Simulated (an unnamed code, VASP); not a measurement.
**Ca2Se in VASP and in the unnamed code**

```
Ca Se
1.0
     2.03112    1.17267    6.90905
    -2.03112    1.17267    6.90905
     0.00000   -2.34533    6.90905
Ca Se
2 1
Direct
  0.57813 0.57813 0.57813
  0.75581 0.75581 0.75581
  0.99964 0.99964 0.99964
```

Change from the starting cell: the structure that the rattled cell fell into.

Alike in both runs: task relaxation of cell and atoms; functional PBE; k mesh 12 × 12 × 12; occupations gaussian, width 0.1 eV; no spin polarisation.

|  | VASP | unnamed code |
| --- | --- | --- |
| version | VASP 6.6.1 | unnamed code |
| potentials or method | VASP PAW PBE potentials, release 64 (Ca_sv, Se), cutoff 600 eV | scalar-relativistic, plane waves, PAW |
| valence electrons in the cell | 26 | 36 |

```tsv
	VASP	unnamed code	unnamed code less VASP
gap on the k mesh at the Fermi level, each at its own relaxed structure (eV)	none	none	-
relaxed volume (Å³/atom)	33.00	32.89	-0.110
relaxed length of the cell vector where the two differ most (Å)	7.298	7.285	-0.0133
```

A gap of «none» marks a metal or a gap that the smearing closes. VASP's potentials hold 26 valence electrons a cell and the unnamed code's 36, so a difference there can come from the potentials and not from the codes.

Time and hardware:

- unnamed code: 125 s of wall time on 1 thread of an Intel Xeon Platinum 8488C (Sapphire Rapids), started by `dft run input.yaml --threads 1 --pin off --max-ram 2560MiB --backend cpu --events-out ev --progress --plain --runs-dir out`.

Each time is that of a single run on a shared host, so it is rough. The unnamed code's time covers its whole relaxation, of 5 steps. The unnamed code was a development build.
